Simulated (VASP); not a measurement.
# MgH2 (Fm-3m) in VASP: single point with PBE

Aim: the single point of MgH2 with PBE.

Everything below comes from runs of VASP 6.6.1. Logs are shortened: lines on timing, memory, paths and dates and some standing lists are left out, and cuts for length are marked.

### 1 The cell of the first run

Symmetry: Fm-3m, No. 225, cubic system. The conventional cell has a = 4.762 Å, b = 4.762 Å, c = 4.762 Å, α = 90.00°, β = 90.00°, γ = 90.00°. Mg (site symmetry m-3m) has 8 H at 2.06 Å within 2.7 Å. H (site symmetry -43m) has 4 Mg at 2.06 Å and 6 H at 2.38 Å within 2.7 Å.

### 2 Single point, PBE

Input file INCAR:

```
SYSTEM = MgH2
PREC = Accurate
ENCUT = 600
EDIFF = 1E-6
ISMEAR = 0
SIGMA = 0.05
LREAL = .False.
LASPH = .True.
NELM = 120
ALGO = Normal
ISIF = 2
LWAVE = .False.
LCHARG = .False.
GGA = PE
NBANDS = 9
GGA_COMPAT = .False.
```

Input file KPOINTS:

```
regular mesh
0
Gamma
  12 12 12
  0 0 0
```

Input file POSCAR:

```
MgH2
1.0
    0.0000000000      2.3810671667      2.3810671667
    2.3810671667      0.0000000000      2.3810671667
    2.3810671667      2.3810671667      0.0000000000
Mg H
1 2
Direct
    0.0000000000      0.0000000000      0.0000000000
    0.7500000000      0.7500000000      0.7500000000
    0.2500000000      0.2500000000      0.2500000000
```

Potentials or basis: VASP PAW PBE potentials, release 64 (Mg, H).

Launch:

```bash
cat potpaw_PBE.64/Mg/POTCAR potpaw_PBE.64/H/POTCAR > POTCAR
mpirun -np 1 vasp_std > vasp.out
```

OUTCAR:

```text
SYSTEM = MgH2
   PREC = Accurate
   ENCUT = 600
   EDIFF = 1E-6
   ISMEAR = 0
   LREAL = .False.
   LASPH = .True.
   NELM = 120
   ISIF = 2
   GGA = PE

 ion  position               nearest neighbor table
   1  0.000  0.000  0.000-   2 2.06   3 2.06   2 2.06   2 2.06   2 2.06   3 2.06   3 2.06   3 2.06

   2  0.750  0.750  0.750-   1 2.06   1 2.06   1 2.06   1 2.06
   3  0.250  0.250  0.250-   1 2.06   1 2.06   1 2.06   1 2.06

  LATTYP: Found a face centered cubic cell.
 ALAT       =     4.7621343334

  Lattice vectors:

 A1 = (   0.0000000000,   2.3810671667,   2.3810671667)
 A2 = (   2.3810671667,   0.0000000000,   2.3810671667)
 A3 = (   2.3810671667,   2.3810671667,   0.0000000000)

Analysis of symmetry for initial positions (statically):
=====================================================================
 Subroutine PRICEL returns:
 Original cell was already a primitive cell.

 Routine SETGRP: Setting up the symmetry group for a
 face centered cubic supercell.

 Subroutine GETGRP returns: Found 48 space group operations
 (whereof 48 operations were pure point group operations)
 out of a pool of 48 trial point group operations.

The static configuration has the point symmetry O_h .

Analysis of symmetry for dynamics (positions and initial velocities):
=====================================================================
 Subroutine PRICEL returns:
 Original cell was already a primitive cell.

 Routine SETGRP: Setting up the symmetry group for a
 face centered cubic supercell.

 Subroutine GETGRP returns: Found 48 space group operations
 (whereof 48 operations were pure point group operations)
 out of a pool of 48 trial point group operations.

The dynamic configuration has the point symmetry O_h .

 Subroutine INISYM returns: Found 48 space group operations
 (whereof 48 operations are pure point group operations),
 and found     1 'primitive' translations

----------------------------------------------------------------------------------------

                                     Primitive cell

  volume of cell :      26.9988

  direct lattice vectors                    reciprocal lattice vectors
     0.000000000  2.381067167  2.381067167    -0.209989876  0.209989876  0.209989876
     2.381067167  0.000000000  2.381067167     0.209989876 -0.209989876  0.209989876
     2.381067167  2.381067167  0.000000000     0.209989876  0.209989876 -0.209989876

  length of vectors
     3.367337480  3.367337480  3.367337480     0.363713135  0.363713135  0.363713135

  position of ions in fractional coordinates (direct lattice)
     0.000000000  0.000000000  0.000000000
     0.750000000  0.750000000  0.750000000
     0.250000000  0.250000000  0.250000000

  ion indices of the primitive-cell ions
   primitive index   ion index
                 1           1
                 2           2
                 3           3

----------------------------------------------------------------------------------------

 KPOINTS: regular mesh

Automatic generation of k-mesh.
 Grid dimensions read from file:
 generate k-points for:   12   12   12

 Generating k-lattice:

  Cartesian coordinates                     Fractional coordinates (reciprocal lattice)
    -0.017499156  0.017499156  0.017499156     0.083333333  0.000000000  0.000000000
     0.017499156 -0.017499156  0.017499156     0.000000000  0.083333333  0.000000000
     0.017499156  0.017499156 -0.017499156     0.000000000  0.000000000  0.083333333

  Length of vectors
     0.030309428  0.030309428  0.030309428

  Shift w.r.t. Gamma in fractional coordinates (k-lattice)
     0.000000000  0.000000000  0.000000000

 Subroutine IBZKPT returns following result:
 ===========================================

 Found     72 irreducible k-points:

 Following reciprocal coordinates:
            Coordinates               Weight
  0.000000  0.000000  0.000000      1.000000
  0.083333  0.000000  0.000000      8.000000
  0.166667  0.000000  0.000000      8.000000
  0.250000  0.000000  0.000000      8.000000
  0.333333  0.000000  0.000000      8.000000
  0.416667  0.000000  0.000000      8.000000
[... 16 lines left out ...]
  0.500000  0.166667  0.000000     24.000000
 -0.416667  0.166667  0.000000     24.000000
 [... further k-points ...]
   k-points           NKPTS =     72   k-points in BZ     NKDIM =     72   number of bands    NBANDS=      9
   number of dos      NEDOS =    301   number of ions     NIONS =      3
   total plane-waves  NPLWV =  21952
   dimension x,y,z NGX =    28 NGY =   28 NGZ =   28
   dimension x,y,z NGXF=    56 NGYF=   56 NGZF=   56
   ions per type =               1   2
   NGX,Y,Z   is equivalent  to a cutoff of  13.82, 13.82, 13.82 a.u.
   NGXF,Y,Z  is equivalent  to a cutoff of  27.65, 27.65, 27.65 a.u.
 SYSTEM =  MgH2
   PREC   = accura    normal or accurate (medium, high low for compatibility)
   ISTART =      0    job   : 0-new  1-cont  2-samecut
   ICHARG =      2    charge: 1-file 2-atom 10-const
   ISPIN  =      1    spin polarized calculation?
   LNONCOLLINEAR =      F non collinear calculations
   LSORBIT =      F    spin-orbit coupling
   LASPH  =      T    aspherical Exc in radial PAW
   ENCUT  =  600.0 eV  44.10 Ry    6.64 a.u.   6.73  6.73  6.73*2*pi/ulx,y,z
   NELM   =    120;   NELMIN=  2; NELMDL= -5     # of ELM steps
   EDIFF  = 0.1E-05   stopping-criterion for ELM
   LREAL  =      F    real-space projection
   EDIFFG = 0.1E-04   stopping-criterion for IOM
   NSW    =      0    number of steps for IOM
   IBRION =     -1    ionic relax: 0-MD 1-quasi-New 2-CG
   NFREE  =      0    steps in history (QN), initial steepest desc. (CG)
   ISIF   =      2    stress and relaxation
   ISYM   =      2    0-nonsym 1-usesym 2-fastsym
   POTIM  = 0.5000    time-step for ionic-motion
   TEBEG  =    0.0;   TEEND  =   0.0 temperature during run
   PSTRESS=    0.0 pullay stress
   NELECT =       4.0000    total number of electrons
   NUPDOWN=      -1.0000    fix difference up-down
   EMIN   =  10.00;   EMAX   =-10.00  energy-range for DOS
   EFERMI =   0.00;   METHOD = LEGACY
   ISMEAR =     0;   SIGMA  =   0.05  broadening in eV -4-tet -1-fermi 0-gaus
   EFERMI_NEDOS =   21; number of points for ismear=-14 and -15
   IALGO  =     38    algorithm
   IMIX   =      4    mixing-type and parameters
     AMIX     =   0.40;   BMIX     =  1.00
     AMIX_MAG =   1.60;   BMIX_MAG =  1.00
  volume/ion in A,a.u.               =       9.00        60.73
  Fermi-wavevector in a.u.,A,eV,Ry     =   0.866257  1.636987 10.209817  0.750400
  Thomas-Fermi vector in A             =   1.984619
   LORBIT       =      0    0 simple, 1 ext, 2 COOP (PROOUT), +10 PAW based schemes
   GGA     = PE    functional components
   LHFCALC =     F    Hartree Fock is set to
   AEXX    =    0.0000 exact exchange contribution
   IVDW    =     0    specifies the selected vdW correction
   LEPSILON=     F    determine dielectric tensor
   LRPA    =     F    only Hartree local field effects (RPA)
 non-spin polarized calculation
 Gauss-broadening in eV      SIGMA  =   0.05
  energy-cutoff  :      600.00
  volume of cell :       27.00
 maximum number of plane-waves:       934
   NGX = 13   NGY = 13   NGZ = 13

 number of electron       4.0000000 magnetization

 Free energy of the ion-electron system (eV)
  ---------------------------------------------------
  ext. energy  EPLUGINS =         0.00000000
  ---------------------------------------------------
  free energy    TOTEN  =        -8.49748362 eV

  energy without entropy =       -8.49656658  energy(sigma->0) =       -8.49702510

 E-fermi :   2.9418     XC(G=0):  -8.9421

 val. band max:        2.9282576075   @ k =   0.1667   0.0833   0.0000
 cond. band min:       2.9508635576   @ k =  -0.4167   0.4167   0.0000
 fundamental gap:      0.0226059501
 Fermi energy:         2.9418486642

 k-point     1 :       0.0000    0.0000    0.0000
  band No.  band energies     occupation
      1      -6.9997      2.00000
      2       3.8607      0.00000
      3      12.2766      0.00000
      4      12.2766      0.00000
      5      12.2766      0.00000
      6      14.8416      0.00000
      7      14.8416      0.00000
      8      14.8416      0.00000
      9      15.5837      0.00000

 k-point     2 :       0.0833    0.0000    0.0000
  band No.  band energies     occupation
      1      -6.8728      2.00000
      2       3.5717      0.00000
      3      11.6058      0.00000
      4      12.0820      0.00000
      5      12.0820      0.00000
      6      14.9836      0.00000
      7      15.2535      0.00000
      8      15.2535      0.00000
      9      15.6675      0.00000

 k-point     3 :       0.1667    0.0000    0.0000
  band No.  band energies     occupation
      1      -6.4946      2.00000
      2       2.7537      2.00000
      3      10.6128      0.00000
      4      11.7433      0.00000
      5      11.7433      0.00000
      6      13.8213      0.00000
      7      15.7566      0.00000
      8      15.7566      0.00000
      9      16.6863      0.00000

 k-point     4 :       0.2500    0.0000    0.0000
  band No.  band energies     occupation
      1      -5.8723      2.00000
      2       1.5465      2.00000
      3       9.9077      0.00000
      4      11.5075      0.00000
      5      11.5075      0.00000
      6      12.5968      0.00000
      7      14.6225      0.00000
      8      14.6225      0.00000
      9      17.9109      0.00000
[... 205 lines left out ...]
 k-point    22 :       0.4167    0.1667    0.0000
  band No.  band energies     occupation
      1      -4.2954      2.00000
      2      -0.1885      2.00000
      3       7.5593      0.00000
      4       8.3162      0.00000
      5       9.3717      0.00000
      6      14.6929      0.00000
      7      15.6327      0.00000
      8      16.2402      0.00000
      9      16.9850      0.00000

 k-point    23 :       0.5000    0.1667    0.0000
  band No.  band energies     occupation
      1      -3.2141      2.00000
      2      -1.5083      2.00000
      3       6.8895      0.00000
      4       8.2841      0.00000
      5       9.5924      0.00000
      6      13.9335      0.00000
      7      15.4446      0.00000
      8      16.2745      0.00000
      9      18.4904      0.00000

 k-point    24 :      -0.4167    0.1667    0.0000
  band No.  band energies     occupation
      1      -2.7860      2.00000
      2      -1.9971      2.00000
      3       6.5254      0.00000
      4       8.6268      0.00000
      5      10.0529      0.00000
      6      13.2568      0.00000
      7      14.8631      0.00000
      8      16.9427      0.00000
      9      20.0250      0.00000

 [... further k-points ...]
[... 5 lines left out ...]
  --------------------------------------------------------------------------------------
  -------------------------------------------------------------------------------------
  Total       -0.0764929     -0.0764929     -0.0764929      0.0000000     -0.0000000      0.0000000
  in kB       -4.5392766     -4.5392766     -4.5392766      0.0000000     -0.0000000      0.0000000
  external PRESSURE =      -4.5392766 kB  Pullay stress =       0.0000000 kB

 VOLUME and BASIS-vectors are now :
 -----------------------------------------------------------------------------
  energy-cutoff  :      600.00
  volume of cell :       27.00
      direct lattice vectors                 reciprocal lattice vectors
     0.000000000  2.381067167  2.381067167    -0.209989876  0.209989876  0.209989876
     2.381067167  0.000000000  2.381067167     0.209989876 -0.209989876  0.209989876
     2.381067167  2.381067167  0.000000000     0.209989876  0.209989876 -0.209989876

 POSITION                                       TOTAL-FORCE (eV/Angst)
 -----------------------------------------------------------------------------------
      0.00000      0.00000      0.00000         0.000000      0.000000      0.000000
      3.57160      3.57160      3.57160         0.000000      0.000000      0.000000
      1.19053      1.19053      1.19053        -0.000000     -0.000000     -0.000000
 -----------------------------------------------------------------------------------
    total drift:                                0.000000      0.000000      0.000000

  FREE ENERGIE OF THE ION-ELECTRON SYSTEM (eV)
  ---------------------------------------------------
  free  energy   TOTEN  =        -8.4974836231 eV

  energy  without entropy=       -8.4965665758  energy(sigma->0) =       -8.49702510
```

It took 27 s on 1 thread of AMD EPYC 7R43 (Zen 3), shared host; peak memory 0.13 GiB.

What came out:

```yaml
Free_energy: -8.4975 eV
Pressure: -0.5 GPa
Band_gap_on_the_k_mesh: zero (bands 2 and 3 overlap by 1.27 eV)
```

The gap in the log of VASP goes by the Fermi energy; the results here count the filled bands.